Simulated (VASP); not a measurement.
LuAs3, 4 atoms in the cell. The typed cell holds 4 atoms: a = 4.435 Å, b = 4.410 Å, c = 4.425 Å, α = 90.16°, β = 90.36°, γ = 89.74°. 

| Property | Result |
| --- | --- |
| Program | VASP 6.6.1 |
| Task | single point |
| Functional | r2SCAN |
| Potentials or basis | VASP PAW PBE potentials, release 64 (Lu, As) |
| Cutoff | 660 eV |
| k mesh | 4 × 4 × 4 |
| Occupations | fermi-dirac, width 0.1 eV |
| Spin | no spin polarisation |
| Dipole correction | no |
| Further INCAR settings | ALGO = Normal; EDIFF = 1e-06; NBANDS = 28 |

Potentials or basis: VASP PAW PBE potentials, release 64 (Lu, As).

Command:

```bash
$ cat potpaw_PBE.64/Lu/POTCAR potpaw_PBE.64/As/POTCAR > POTCAR
$ cp INCAR.step1 INCAR
$ mpirun -np 1 vasp_std > vasp.out
$ cp INCAR.step2 INCAR
$ mpirun -np 1 vasp_std > vasp.out
```

Hardware: 1 thread of Intel(R) Xeon(R) Processor (Emerald Rapids) (shared host).

Problem. How long does it take, and how much memory?

Solution. Run time: 5.8 min on 1 thread of Intel(R) Xeon(R) Processor (Emerald Rapids), on a shared host, peak memory 0.35 GiB. Counts: k points 36.
